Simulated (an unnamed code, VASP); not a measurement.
## W in VASP and in the unnamed code

File INCAR:

```
PREC = Accurate
ENCUT = 600
EDIFF = 1E-7
ISMEAR = -1
SIGMA = 0.1
LREAL = F
LASPH = T
NELM = 100
ALGO = Normal
ISIF = 3
LWAVE = F
LCHARG = F
GGA = B5
ALDAX = 1.0
AGGAX = 1.0
AGGAC = 1.0
ALDAC = 0.0
IBRION = 2
NSW = 80
EDIFFG = -0.01
```

The input KPOINTS:

```
Automatic mesh
0
Gamma
  5 5 5
```

File POSCAR:

```
W
1.0
    5.0830000000      0.0000000000      0.0000000000
    0.0000000000      5.0830000000      0.0000000000
    0.0000000000      0.0000000000      5.0830000000
W
8
Direct
    0.0000000000      0.0000000000      0.0000000000
    0.5000000000      0.5000000000      0.5000000000
    0.0000000000      0.5000000000      0.2500000000
    0.0000000000      0.5000000000      0.7500000000
    0.2500000000      0.0000000000      0.5000000000
    0.7500000000      0.0000000000      0.5000000000
    0.5000000000      0.7500000000      0.0000000000
    0.5000000000      0.2500000000      0.0000000000
```

Input for the unnamed code:

```yaml
crystal:
  lattice:
    - [5.083, 0.0, 0.0]
    - [0.0, 5.083, 0.0]
    - [0.0, 0.0, 5.083]
  atoms:
    - { symbol: W, position: [0.0, 0.0, 0.0] }
    - { symbol: W, position: [0.5, 0.5, 0.5] }
    - { symbol: W, position: [0.0, 0.5, 0.25] }
    - { symbol: W, position: [0.0, 0.5, 0.75] }
    - { symbol: W, position: [0.25, 0.0, 0.5] }
    - { symbol: W, position: [0.75, 0.0, 0.5] }
    - { symbol: W, position: [0.5, 0.75, 0.0] }
    - { symbol: W, position: [0.5, 0.25, 0.0] }
hamiltonian:
  xc: blyp
  pseudopotentials:
    kind: paw
    paw:
      W: "pseudopotentials/W.paw"
basis:
  ecutwfc: 420
  fft_grid_basis: typed
kpoints:
  mp_grid: { grid: [5, 5, 5], shift: [0, 0, 0] }
magnetization:
  spin_polarized: false
scf:
  occupations: { method: fermi_dirac, width: 0.1 }
relax:
  max_steps: 60
  f_tol: 0.01
  cell: {}
```

Alike in both runs: task relaxation of cell and atoms; functional BLYP; k mesh 5 × 5 × 5; occupations fermi-dirac, width 0.1 eV; no spin polarisation.

|  | VASP | unnamed code |
| --- | --- | --- |
| version | VASP 6.6.1 | unnamed code |
| potentials or method | VASP PAW PBE potentials, release 64 (W_sv) | plane waves (420 eV) with PAW, scalar-relativistic |
| plane-wave cutoff (eV) | 600 | 420 |
| valence electrons in the cell | 112 | 112 |

The unnamed code gave:

```
relaxed volume (Å³/atom)                                                      : 16.93
relaxed length of the cell vector where the two differ most in proportion (Å) : 5.136
```

**Question.** Which values does VASP return?

**Answer.** Relaxed volume (Å³/atom): 17.04; relaxed length of the cell vector where the two differ most in proportion (Å): 5.146.

VASP's potentials were made for PBE, not for BLYP.

Spin-orbit coupling is off throughout.

Time and hardware:

|  | VASP | unnamed code |
| --- | --- | --- |
| wall time | not given | 9.3 s |
| run on | 1 core | 4 threads |
| processor | Intel Xeon 8259CL | Intel Xeon Platinum 8375C (Ice Lake) |
| launch command | `mpirun -np 1 vasp_std > vasp.out` | `dft run input.yaml --threads 4 --pin off --max-ram 8192MiB --backend cpu --events-out ev --progress --plain --runs-dir out` |

Each run was timed once on a shared host, so it is rough. The unnamed code's time covers its whole relaxation, of 6 steps. The unnamed code was a development build.
